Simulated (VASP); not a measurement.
# CuSi16 (a cell with a defect) in VASP: a series of runs, part 2 of 2

VASP 6.6.1. Earlier steps stand in the parts before.

### Step 3. Single point, PBE+D3(BJ)

Contents of INCAR:

```
  ALGO = Normal
  EDIFF = 1E-6
  ENCUT = 520
  GGA = PE
  GGA_COMPAT = F
  ISIF = 2
  ISMEAR = 0
  IVDW = 12
  LASPH = T
  LCHARG = F
  LREAL = F
  LWAVE = F
  NBANDS = 52
  NELECT = 74.0
  NELM = 120
  PREC = Accurate
  SIGMA = 0.02
```

Contents of KPOINTS:

```
k-points
0
Gamma
  1 1 1
```

Contents of POSCAR:

```
CuSi16
1.0
    0.0000000000      5.4300000000      5.4300000000
    5.4300000000      0.0000000000      5.4300000000
    5.4300000000      5.4300000000      0.0000000000
Si Cu
16 1
Direct
    0.0070975138     -0.0178337937      0.0038969613
    0.1432568140      0.1175894107      0.1212814917
    0.0106689687     -0.0014614180      0.4921376611
    0.1262060773      0.1146215470      0.6330944751
    0.0070587477      0.5065994475      0.0036353591
    0.1126905157      0.6117220074      0.1633768877
   -0.0115756906      0.4878685083      0.5355791897
    0.1262253223      0.6259496317      0.6328767035
    0.5134472376      0.0124967772     -0.0389070902
    0.6181121547      0.1175915285      0.1215762431
    0.4987890424     -0.0014763352      0.4923767035
    0.6373669429      0.1367759669      0.5887724678
    0.4832504604      0.5065795580      0.0033876611
    0.6180956722      0.6421903315      0.1218571823
    0.4988106814      0.5099292818      0.4925981584
    0.6153090239      0.6259322284      0.6326793738
    0.8117748619      0.3108872007      0.0660080110
```

Potentials or basis: VASP PAW PBE potentials, release 64 (Si, Cu).

Started as:

```bash
cat potpaw_PBE.64/Si/POTCAR potpaw_PBE.64/Cu/POTCAR > POTCAR
mpirun -np 1 vasp_gam > vasp.out
```

OUTCAR:

```text
EDIFF = 1E-6
   ENCUT = 520
   GGA = PE
   ISIF = 2
   ISMEAR = 0
   IVDW = 12
   LASPH = T
   LREAL = F
   NELECT = 74.0
   NELM = 120
   PREC = Accurate
 IVDW          = 12

 ion  position               nearest neighbor table
   1  0.007  0.982  0.004-   4 2.33   6 2.33  17 2.36   2 2.44  10 2.44
   2  0.143  0.118  0.121-   3 2.33   9 2.33  17 2.35   1 2.44   5 2.44
   3  0.011  0.999  0.492-   2 2.33   4 2.34   8 2.34  12 2.35
   4  0.126  0.115  0.633-   1 2.33  11 2.34   3 2.34   7 2.35
   5  0.007  0.507  0.004-   8 2.33   6 2.34  17 2.36  14 2.44   2 2.44
   6  0.113  0.612  0.163-   7 2.33   1 2.33   5 2.34  13 2.34
   7  0.988  0.488  0.536-   6 2.33  16 2.35   8 2.35   4 2.35
   8  0.126  0.626  0.633-   5 2.33  15 2.34   3 2.34   7 2.35
   9  0.513  0.012  0.961-   2 2.33  12 2.33  10 2.33  14 2.34
  10  0.618  0.118  0.122-  11 2.33   9 2.33  17 2.35  13 2.44   1 2.44
  11  0.499  0.999  0.492-  10 2.33  16 2.34   4 2.34  12 2.35
  12  0.637  0.137  0.589-   9 2.33  15 2.35  11 2.35   3 2.35
  13  0.483  0.507  0.003-  16 2.33   6 2.34  17 2.36  14 2.44  10 2.44
[... 201 lines left out ...]

 k-point     1 :       0.0000    0.0000    0.0000
  band No.  band energies     occupation
      1      -5.8186      2.00000
      2      -3.4904      2.00000
      3      -3.4155      2.00000
      4      -3.4154      2.00000
      5      -3.3670      2.00000
      6      -1.8333      2.00000
[... 41 lines left out ...]
     48       8.5062      0.00000
     49       8.5065      0.00000
 [bands above 49 left out]

------------------------ aborting loop because EDIFF is reached ----------------------------------------

 Edisp (eV)   -5.67542

 E8    (eV) :    -2.3545

  FORCE on cell =-STRESS in cart. coord.  units (eV):
  Direction    XX          YY          ZZ          XY          YZ          ZX
  --------------------------------------------------------------------------------------
  -------------------------------------------------------------------------------------
  Total       2.44831     2.47588     2.46720     1.11019    -1.09869    -1.10366
  in kB      12.25034    12.38829    12.34483     5.55495    -5.49738    -5.52225
  external pressure =       12.33 kB  Pullay stress =        0.00 kB

 VOLUME and BASIS-vectors are now :
 -----------------------------------------------------------------------------
  energy-cutoff  :      520.00
  volume of cell :      320.21
      direct lattice vectors                 reciprocal lattice vectors
     0.000000000  5.430000000  5.430000000    -0.092081031  0.092081031  0.092081031
     5.430000000  0.000000000  5.430000000     0.092081031 -0.092081031  0.092081031
     5.430000000  5.430000000  0.000000000     0.092081031  0.092081031 -0.092081031

 POSITION                                       TOTAL-FORCE (eV/Angst)
 -----------------------------------------------------------------------------------
      5.35432      0.05970      5.37170         0.043593     -0.374431      0.372799
      1.29707      1.43644      1.41640         0.419545     -0.126887     -0.424765
      8.09437      2.73024      5.48000        -0.492296     -0.099170      0.501054
      4.06010      4.12300      1.30769         0.032347      0.540863     -0.546227
      2.77057      0.05807      2.78916        -0.375056     -0.386697     -0.038606
      4.20879      1.49905      3.93356        -0.032984     -0.016200      0.021138
[... 9 lines left out ...]
      6.83426      6.77658      6.73994         0.510882      0.014572     -0.511095
      2.04654      4.76636      6.09605         0.024156      0.034993     -0.029458
 -----------------------------------------------------------------------------------
    total drift:                                0.000351      0.000275     -0.000346

  FREE ENERGIE OF THE ION-ELECTRON SYSTEM (eV)
  ---------------------------------------------------
  free  energy   TOTEN  =       -81.5653376881 eV

  energy  without entropy=      -81.5214099601  energy(sigma->0) =      -81.54337382
```

stdout:

```text
POSCAR found type information on POSCAR SiCu
 POSCAR found :  2 types and      17 ions
 scaLAPACK will be used
 -----------------------------------------------------------------------------
|                                                                             |
|                                                                             |
|     You have a (more or less) 'large supercell' and for larger cells it     |
|     might be more efficient to use real-space projection operators.         |
|     Therefore, try LREAL= Auto in the INCAR file.                           |
|     Mind: For very accurate calculation, you might also keep the            |
|     reciprocal projection scheme (i.e. LREAL=.FALSE.).                      |
|                                                                             |
 -----------------------------------------------------------------------------

 LDA part: xc-table for (Slater+PW92), standard interpolation
 POSCAR, INCAR and KPOINTS ok, starting setup
 FFT: planning ... GRIDC
 FFT: planning ... GRID_SOFT
 FFT: planning ... GRID
 WAVECAR not read
 entering main loop
 the old and the new charge density differ
 old charge density:    75.00000 new   74.00000
    0.308E+01
```

Wall time 65 s (1 thread of Intel Xeon 8481C, shared host); peak memory 0.44 GiB.

Results:

```
Free energy                : -81.5653 eV
Largest force              : 0.769 eV/Å
Dispersion energy per atom : -0.334 eV
```

Forces on the atoms (eV/Å):
```
Si   0.044 -0.374  0.373
Si   0.420 -0.127 -0.425
Si  -0.492 -0.099  0.501
Si   0.032  0.541 -0.546
Si  -0.375 -0.387 -0.039
Si  -0.033 -0.016  0.021
Si   0.407  0.387 -0.394
Si   0.530  0.524 -0.024
Si  -0.021 -0.011  0.019
Si   0.428  0.430  0.120
Si  -0.474 -0.486  0.092
Si  -0.420 -0.435  0.425
Si  -0.384  0.033  0.394
Si  -0.113  0.436 -0.439
Si  -0.083 -0.466  0.462
Si   0.511  0.015 -0.511
Cu   0.024  0.035 -0.029
```

Levels at points of the mesh, in eV from the Fermi level:
```
           k point  band 33  band 34  band 35  band 36  band 37  band 38  band 39  band 40
(0.00, 0.00, 0.00)    -1.16    -1.16    -0.41    -0.01     0.00     0.00     0.00     0.54
```

Caveat: the k points lie up to 1.00 Å⁻¹ apart, too coarse for converged energies, forces and pressures; the cell carries a net charge on a neutralising background, which shifts energy and pressure; the cell is charged against a uniform background, so pressure and absolute levels hang on convention.

### Step 4. Relaxation of the atoms, PBE+D3(BJ)

Contents of INCAR:

```
ALGO     = Normal         # electronic algorithm
EDIFF    = 1E-6           # SCF threshold, eV
EDIFFG   = -0.03          # ionic threshold
ENCUT    = 520            # plane-wave cutoff, eV
GGA      = PE             # functional
IBRION   = 2              # ionic algorithm
ISIF     = 2              # what is computed and relaxed
ISMEAR   = 0              # smearing method
IVDW     = 12             # dispersion correction
LASPH    = True           # aspherical terms in the spheres
LCHARG   = False          # write CHGCAR
LREAL    = Auto         
LWAVE    = False          # write WAVECAR
NELECT   = 74.0         
NELM     = 80             # most SCF steps
NSW      = 80             # ionic steps
PREC     = Accurate       # precision mode
SIGMA    = 0.02           # smearing width, eV
```

Contents of KPOINTS:

```
k-points
0
Gamma
  2 2 2
```

Contents of POSCAR:

```
CuSi16
1.0
    0.0000000000      5.4300000000      5.4300000000
    5.4300000000      0.0000000000      5.4300000000
    5.4300000000      5.4300000000      0.0000000000
Si Cu
16 1
Direct
    0.0000000000      0.0000000000      0.0000000000
    0.1250000000      0.1250000000      0.1250000000
    0.0000000000      0.0000000000      0.5000000000
    0.1250000000      0.1250000000      0.6250000000
    0.0000000000      0.5000000000      0.0000000000
    0.1250000000      0.6250000000      0.1250000000
    0.0000000000      0.5000000000      0.5000000000
    0.1250000000      0.6250000000      0.6250000000
    0.5000000000      0.0000000000      0.0000000000
    0.6250000000      0.1250000000      0.1250000000
    0.5000000000      0.0000000000      0.5000000000
    0.6250000000      0.1250000000      0.6250000000
    0.5000000000      0.5000000000      0.0000000000
    0.6250000000      0.6250000000      0.1250000000
    0.5000000000      0.5000000000      0.5000000000
    0.6250000000      0.6250000000      0.6250000000
    0.8165842000      0.3059621000      0.0662276000
```

Started as:

```bash
cat potpaw_PBE.64/Si/POTCAR potpaw_PBE.64/Cu/POTCAR > POTCAR
mpirun -np 1 vasp_std > vasp.out
```

It took 56 min on 1 thread of Oxide Virtual Turin-like, shared host; peak memory 0.54 GiB.

Results (log left out):

```
Free energy                  : -99.8363 eV
Energy gained by relaxing    : 35.9 meV/atom
Ionic steps                  : 16
Largest force after relaxing : 0.024 eV/Å
Dispersion energy per atom   : -0.334 eV
```

Forces on the atoms (eV/Å):
```
Si   0.004  0.011 -0.002
Si  -0.013 -0.006  0.003
Si   0.005 -0.003 -0.001
Si   0.001 -0.005  0.002
Si   0.005  0.002 -0.004
Si   0.007 -0.004 -0.008
Si   0.002  0.005  0.000
Si  -0.002 -0.002  0.002
Si   0.008 -0.004  0.005
Si  -0.005 -0.005  0.006
Si   0.001  0.000  0.002
Si  -0.001  0.002 -0.006
Si   0.011 -0.003  0.002
Si   0.002 -0.009 -0.001
Si  -0.008  0.001  0.003
Si  -0.002  0.002 -0.002
Cu  -0.015  0.018 -0.002
```

The path:
| step | energy change (eV) | largest force (eV/Å) | pressure (GPa) |
| --- | --- | --- | --- |
| 1 | 0.0000 | 2.0123 | -1.73 |
| 2 | -0.4437 | 0.5192 | -2.70 |
| 3 | -0.4443 | 0.5209 | -2.70 |
| 4 | -0.4873 | 0.3417 | -2.75 |
| 5 | -0.4961 | 0.3024 | -2.80 |
| 6 | -0.5173 | 0.1809 | -2.84 |
| 7 | -0.5263 | 0.3230 | -2.88 |
| 8 | -0.5432 | 0.2803 | -2.90 |
| 9 | -0.5803 | 0.1746 | -3.08 |
| 10 | -0.5904 | 0.3815 | -3.46 |
| 11 | -0.5969 | 0.2345 | -3.31 |
| 12 | -0.6090 | 0.0849 | -3.46 |
| 13 | -0.6091 | 0.0656 | -3.44 |
| 14 | -0.6101 | 0.0531 | -3.47 |
| 15 | -0.6101 | 0.0612 | -3.44 |
| 16 | -0.6105 | 0.0236 | -3.47 |

Final structure:
```
Si Cu
1.0
     0.00000    5.43000    5.43000
     5.43000    0.00000    5.43000
     5.43000    5.43000    0.00000
Si Cu
16 1
Direct
  0.00749 0.98261 0.00310
  0.14296 0.11714 0.12209
  0.01040 0.99842 0.49265
  0.12622 0.11508 0.63264
  0.00733 0.50652 0.00304
  0.11306 0.61209 0.16208
  0.98899 0.48849 0.53386
  0.12632 0.62583 0.63251
  0.51325 0.01231 0.96185
  0.61813 0.11729 0.12211
  0.49879 0.99835 0.49273
  0.63696 0.13636 0.58994
  0.48335 0.50678 0.00298
  0.61785 0.64224 0.12220
  0.49887 0.50976 0.49282
  0.61564 0.62578 0.63247
  0.81097 0.31091 0.06718
```

Levels at points of the mesh, in eV from the Fermi level:
```csv
k point,band 33,band 34,band 35,band 36,band 37,band 38,band 39,band 40,band 41,band 42
"(0.00, 0.00, 0.00)",-1.17,-1.16,-0.53,-0.12,-0.02,0.02,0.03,0.54,0.54,0.76
"(0.50, 0.00, 0.00)",-2.02,-1.11,-1.01,-0.95,-0.74,0.66,1.01,1.08,1.27,1.38
"(0.00, 0.50, 0.00)",-2.02,-1.11,-1.01,-0.95,-0.74,0.66,1.01,1.08,1.27,1.38
"(0.00, 0.00, 0.50)",-2.20,-0.94,-0.94,-0.54,-0.53,0.55,0.97,1.45,1.45,1.55
"(0.50, 0.50, 0.50)",-2.02,-1.11,-1.01,-0.95,-0.74,0.66,1.01,1.08,1.27,1.38
"(0.50, 0.50, 0.00)",-1.84,-1.70,-1.50,-1.48,-1.18,0.71,0.80,1.87,2.06,2.20
"(0.00, 0.50, 0.50)",-1.84,-1.70,-1.50,-1.48,-1.18,0.71,0.80,1.87,2.06,2.20
"(0.50, 0.00, 0.50)",-1.84,-1.70,-1.50,-1.48,-1.18,0.71,0.80,1.87,2.06,2.20
```

Caveat: the k points lie up to 0.50 Å⁻¹ apart; the cell carries a net charge on a neutralising background, which shifts energy and pressure; the cell is charged against a uniform background, so pressure and absolute levels hang on convention.
